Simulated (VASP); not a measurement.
# Li2HRh2 (P-6m2) in VASP: single point with PBE

Aim: the single point of Li2HRh2 with PBE.

Everything below comes from runs of VASP 6.6.1. Logs are shortened: lines on timing, memory, paths and dates and some standing lists are left out, and cuts for length are marked.

## (1) The cell of the first run

The structure is hexagonal, space group P-6m2 (No. 187). Conventional cell: a = 4.398 Å, b = 4.398 Å, c = 4.400 Å, α = 90.00°, β = 90.00°, γ = 120.00°. Li (site symmetry -6m2) has 2 Rh at 2.20 Å and 3 H at 2.54 Å within 2.9 Å. Li (site symmetry -6m2) has 6 Rh at 2.54 Å and 6 H at 3.36 Å and 6 Li at 3.36 Å within 3.4 Å. Within 2.9 Å of H (site symmetry -6m2) lie 2 Rh at 2.20 Å and 3 Li at 2.54 Å. Within 2.9 Å of Rh (site symmetry -6m2) lie 5 Li at 2.20 to 2.54 Å and 3 Rh at 2.54 Å. Rh (site symmetry -6m2) has 2 H at 2.20 Å and 3 Li at 2.54 Å and 3 Rh at 2.54 Å within 2.9 Å.

The cell was generated, and may not be a known phase.

## (2) Single point, PBE

INCAR reads:

```
ALGO     = Normal         # electronic algorithm
EDIFF    = 1E-6           # SCF threshold, eV
ENCUT    = 750            # plane-wave cutoff, eV
GGA      = PE             # functional
GGA_COMPAT= F            
ISIF     = 2              # what is computed and relaxed
ISMEAR   = 0              # smearing method
LASPH    = T              # aspherical terms in the spheres
LCHARG   = F              # write CHGCAR
LREAL    = F              # projectors in reciprocal space
LWAVE    = F              # write WAVECAR
NBANDS   = 26             # bands
NELM     = 120            # most SCF steps
PREC     = Accurate       # precision mode
SIGMA    = 0.2            # smearing width, eV
```

KPOINTS reads:

```
k-points
0
Gamma
  5 5 4
```

POSCAR reads:

```
Li2HRh2
1.0
    4.3982176129      0.0000000000      0.0000000000
   -2.1991088064      3.8089681841      0.0000000000
    0.0000000000      0.0000000000      4.3995455266
Li H Rh
2 1 2
Direct
    0.0000000000      0.0000000000      0.5000000000
    0.3333333333      0.6666666667      0.0000000000
    0.6666666667      0.3333333333      0.5000000000
    0.0000000000      0.0000000000      0.0000000000
    0.6666666667      0.3333333333      0.0000000000
```

Potentials or basis: VASP PAW PBE potentials, release 64 (Li_sv, H, Rh_pv).

Command:

```console
$ cat potpaw_PBE.64/Li_sv/POTCAR potpaw_PBE.64/H/POTCAR potpaw_PBE.64/Rh_pv/POTCAR > POTCAR
$ mpirun -np 1 vasp_std > vasp.out
```

OUTCAR:

```text
EDIFF = 1E-6
   ENCUT = 750
   GGA = PE
   ISIF = 2
   ISMEAR = 0
   LASPH = T
   LREAL = F
   NELM = 120
   PREC = Accurate

 ion  position               nearest neighbor table
   1  0.000  0.000  0.500-   4 2.20   4 2.20
   2  0.333  0.667  0.000-   5 2.54   4 2.54   5 2.54   4 2.54   4 2.54   5 2.54
   3  0.667  0.333  0.500-
   4  0.000  0.000  0.000-   1 2.20   1 2.20   5 2.54   2 2.54   2 2.54   5 2.54   5 2.54   2 2.54

   5  0.667  0.333  0.000-   2 2.54   4 2.54   2 2.54   4 2.54   4 2.54   2 2.54

  LATTYP: Found a hexagonal cell.
 ALAT       =     4.3982176129
 C/A-ratio  =     1.0003019209

  Lattice vectors:

 A1 = (   4.3982176129,   0.0000000000,   0.0000000000)
 A2 = (  -2.1991088064,   3.8089681841,   0.0000000000)
 A3 = (   0.0000000000,   0.0000000000,   4.3995455266)

Analysis of symmetry for initial positions (statically):
=====================================================================
 Subroutine PRICEL returns:
 Original cell was already a primitive cell.

 Routine SETGRP: Setting up the symmetry group for a
 hexagonal supercell.

 Subroutine GETGRP returns: Found 12 space group operations
 (whereof 12 operations were pure point group operations)
 out of a pool of 24 trial point group operations.

The static configuration has the point symmetry D_3h.

Analysis of symmetry for dynamics (positions and initial velocities):
=====================================================================
 Subroutine PRICEL returns:
 Original cell was already a primitive cell.

 Routine SETGRP: Setting up the symmetry group for a
 hexagonal supercell.

 Subroutine GETGRP returns: Found 12 space group operations
 (whereof 12 operations were pure point group operations)
 out of a pool of 24 trial point group operations.

The dynamic configuration has the point symmetry D_3h.

 Subroutine INISYM returns: Found 12 space group operations
 (whereof 12 operations are pure point group operations),
 and found     1 'primitive' translations

----------------------------------------------------------------------------------------

                                     Primitive cell

  volume of cell :      73.7041

  direct lattice vectors                    reciprocal lattice vectors
     4.398217613  0.000000000  0.000000000     0.227364830  0.131269146  0.000000000
    -2.199108806  3.808968184  0.000000000     0.000000000  0.262538292  0.000000000
     0.000000000  0.000000000  4.399545527     0.000000000  0.000000000  0.227296205

  length of vectors
     4.398217613  4.398217613  4.399545527     0.262538292  0.262538292  0.227296205

  position of ions in fractional coordinates (direct lattice)
     0.000000000  0.000000000  0.500000000
     0.333333333  0.666666667  0.000000000
     0.666666667  0.333333333  0.500000000
     0.000000000  0.000000000  0.000000000
     0.666666667  0.333333333  0.000000000

  ion indices of the primitive-cell ions
   primitive index   ion index
                 1           1
                 2           2
                 3           3
                 4           4
                 5           5

----------------------------------------------------------------------------------------

 KPOINTS: k-points

Automatic generation of k-mesh.
 Grid dimensions read from file:
 generate k-points for:    5    5    4

 Generating k-lattice:

  Cartesian coordinates                     Fractional coordinates (reciprocal lattice)
     0.045472966  0.026253829  0.000000000     0.200000000  0.000000000  0.000000000
     0.000000000  0.052507658  0.000000000     0.000000000  0.200000000  0.000000000
     0.000000000  0.000000000  0.056824051     0.000000000  0.000000000  0.250000000

  Length of vectors
     0.052507658  0.052507658  0.056824051

  Shift w.r.t. Gamma in fractional coordinates (k-lattice)
     0.000000000  0.000000000  0.000000000

 Subroutine IBZKPT returns following result:
 ===========================================

 Found     15 irreducible k-points:

 Following reciprocal coordinates:
            Coordinates               Weight
  0.000000  0.000000  0.000000      1.000000
  0.200000 -0.000000  0.000000      6.000000
  0.400000  0.000000  0.000000      6.000000
  0.200000  0.200000  0.000000      6.000000
  0.400000  0.200000  0.000000      6.000000
  0.000000  0.000000  0.250000      2.000000
  0.200000 -0.000000  0.250000     12.000000
  0.400000  0.000000  0.250000     12.000000
  0.200000  0.200000  0.250000     12.000000
  0.400000  0.200000  0.250000     12.000000
  0.000000  0.000000  0.500000      1.000000
  0.200000 -0.000000  0.500000      6.000000
  0.400000  0.000000  0.500000      6.000000
  0.200000  0.200000  0.500000      6.000000
  0.400000  0.200000  0.500000      6.000000
   k-points           NKPTS =     15   k-points in BZ     NKDIM =     15   number of bands    NBANDS=     26
   number of dos      NEDOS =    301   number of ions     NIONS =      5
   total plane-waves  NPLWV =  64000
   dimension x,y,z NGX =    40 NGY =   40 NGZ =   40
   dimension x,y,z NGXF=    80 NGYF=   80 NGZF=   80
   ions per type =               2   1   2
   NGX,Y,Z   is equivalent  to a cutoff of  15.12, 15.12, 15.11 a.u.
   NGXF,Y,Z  is equivalent  to a cutoff of  30.24, 30.24, 30.23 a.u.
 SYSTEM =  unknown system
   PREC   = accura    normal or accurate (medium, high low for compatibility)
   ISTART =      0    job   : 0-new  1-cont  2-samecut
   ICHARG =      2    charge: 1-file 2-atom 10-const
   ISPIN  =      1    spin polarized calculation?
   LNONCOLLINEAR =      F non collinear calculations
   LSORBIT =      F    spin-orbit coupling
   LASPH  =      T    aspherical Exc in radial PAW
   ENCUT  =  750.0 eV  55.12 Ry    7.42 a.u.   9.82  9.82  9.82*2*pi/ulx,y,z
   NELM   =    120;   NELMIN=  2; NELMDL= -5     # of ELM steps
   EDIFF  = 0.1E-05   stopping-criterion for ELM
   LREAL  =      F    real-space projection
   EDIFFG = 0.1E-04   stopping-criterion for IOM
   NSW    =      0    number of steps for IOM
   IBRION =     -1    ionic relax: 0-MD 1-quasi-New 2-CG
   NFREE  =      0    steps in history (QN), initial steepest desc. (CG)
   ISIF   =      2    stress and relaxation
   ISYM   =      2    0-nonsym 1-usesym 2-fastsym
   POTIM  = 0.5000    time-step for ionic-motion
   TEBEG  =    0.0;   TEEND  =   0.0 temperature during run
   PSTRESS=    0.0 pullay stress
   NELECT =      37.0000    total number of electrons
   NUPDOWN=      -1.0000    fix difference up-down
   EMIN   =  10.00;   EMAX   =-10.00  energy-range for DOS
   EFERMI =   0.00;   METHOD = LEGACY
   ISMEAR =     0;   SIGMA  =   0.20  broadening in eV -4-tet -1-fermi 0-gaus
   EFERMI_NEDOS =   21; number of points for ismear=-14 and -15
   IALGO  =     38    algorithm
   IMIX   =      4    mixing-type and parameters
     AMIX     =   0.40;   BMIX     =  1.00
     AMIX_MAG =   1.60;   BMIX_MAG =  1.00
  volume/ion in A,a.u.               =      14.74        99.48
  Fermi-wavevector in a.u.,A,eV,Ry     =   1.301102  2.458727 23.032857  1.692867
  Thomas-Fermi vector in A             =   2.432258
   LORBIT       =      0    0 simple, 1 ext, 2 COOP (PROOUT), +10 PAW based schemes
   GGA     = PE    functional components
   LHFCALC =     F    Hartree Fock is set to
   AEXX    =    0.0000 exact exchange contribution
   IVDW    =     0    specifies the selected vdW correction
   LEPSILON=     F    determine dielectric tensor
   LRPA    =     F    only Hartree local field effects (RPA)
 non-spin polarized calculation
 Gauss-broadening in eV      SIGMA  =   0.20
  energy-cutoff  :      750.00
  volume of cell :       73.70
 maximum number of plane-waves:      3464
 NGX is ok and might be reduce to    40

 number of electron      36.9999999 magnetization

 Free energy of the ion-electron system (eV)
  ---------------------------------------------------
  ext. energy  EPLUGINS =         0.00000000
  ---------------------------------------------------
  free energy    TOTEN  =       -19.94033305 eV

  energy without entropy =      -19.80334345  energy(sigma->0) =      -19.87183825

 E-fermi :   3.5723     XC(G=0):  -9.6668

 val. band max:        3.5511521522   @ k =   0.2000   0.2000   0.5000
 cond. band min:       3.5790880903   @ k =   0.4000   0.0000   0.2500
 fundamental gap:      0.0279359381
 Fermi energy:         3.5723113263

 k-point     1 :       0.0000    0.0000    0.0000
  band No.  band energies     occupation
      1     -42.4817      2.00000
      2     -42.4817      2.00000
      3     -42.2626      2.00000
      4     -41.8712      2.00000
      5     -41.8712      2.00000
      6     -41.6744      2.00000
[... 18 lines left out ...]
     25      11.3511      0.00000
     26      11.3511      0.00000

 k-point     2 :       0.2000   -0.0000    0.0000
  band No.  band energies     occupation
      1     -42.4913      2.00000
      2     -42.4612      2.00000
      3     -42.2611      2.00000
      4     -41.9003      2.00000
      5     -41.8610      2.00000
      6     -41.6759      2.00000
[... 18 lines left out ...]
     25      12.7478      0.00000
     26      13.1572      0.00000

 k-point     3 :       0.4000    0.0000    0.0000
  band No.  band energies     occupation
      1     -42.5061      2.00000
      2     -42.4278      2.00000
      3     -42.2587      2.00000
      4     -41.9427      2.00000
      5     -41.8452      2.00000
      6     -41.6784      2.00000
[... 311 lines left out ...]
 k-point    14 :       0.2000    0.2000    0.5000
  band No.  band energies     occupation
      1     -42.5124      2.00000
      2     -42.4233      2.00000
      3     -42.2611      2.00000
      4     -41.9663      2.00000
      5     -41.9394      2.00000
      6     -41.8450      2.00000
[... 18 lines left out ...]
     25      11.9100      0.00000
     26      13.8348      0.00000

 k-point    15 :       0.4000    0.2000    0.5000
  band No.  band energies     occupation
      1     -42.5272      2.00000
      2     -42.3960      2.00000
      3     -42.2592      2.00000
      4     -41.9679      2.00000
      5     -41.9641      2.00000
      6     -41.8346      2.00000
[... 18 lines left out ...]
     25      12.1305      0.00000
     26      14.4487      0.00000

------------------------ aborting loop because EDIFF is reached ----------------------------------------

  FORCE on cell =-STRESS in cart. coord.  units (eV):
  Direction    XX          YY          ZZ          XY          YZ          ZX
  --------------------------------------------------------------------------------------
  -------------------------------------------------------------------------------------
  Total       -0.0170305     -0.0170305      0.0900442     -0.0000000     -0.0000000     -0.0000000
  in kB       -0.3702093     -0.3702093      1.9573767     -0.0000000     -0.0000000     -0.0000000
  external PRESSURE =       0.4056527 kB  Pullay stress =       0.0000000 kB

 VOLUME and BASIS-vectors are now :
 -----------------------------------------------------------------------------
  energy-cutoff  :      750.00
  volume of cell :       73.70
      direct lattice vectors                 reciprocal lattice vectors
     4.398217613  0.000000000  0.000000000     0.227364830  0.131269146  0.000000000
    -2.199108806  3.808968184  0.000000000     0.000000000  0.262538292  0.000000000
     0.000000000  0.000000000  4.399545527     0.000000000  0.000000000  0.227296205

 POSITION                                       TOTAL-FORCE (eV/Angst)
 -----------------------------------------------------------------------------------
      0.00000      0.00000      2.19977         0.000000     -0.000000      0.000000
     -0.00000      2.53931      0.00000        -0.000000     -0.000000      0.000000
      2.19911      1.26966      2.19977         0.000000     -0.000000      0.000000
      0.00000      0.00000      0.00000         0.000000      0.000000      0.000000
      2.19911      1.26966      0.00000         0.000000      0.000000      0.000000
 -----------------------------------------------------------------------------------
    total drift:                                0.000001     -0.000000      0.000000

  FREE ENERGIE OF THE ION-ELECTRON SYSTEM (eV)
  ---------------------------------------------------
  free  energy   TOTEN  =       -19.9403330521 eV

  energy  without entropy=      -19.8033434539  energy(sigma->0) =      -19.87183825
```

It took 54 s on 1 thread of Intel Xeon 8481C, shared host; peak memory 0.26 GiB.

Results:

```yaml
Free_energy: -19.9403 eV
Pressure: 0.0 GPa
Band_gap_on_the_k_mesh: zero (an odd number of electrons rules out a gap without spin polarisation)
```

The gap in the log of VASP goes by the Fermi energy; the results here count the filled bands.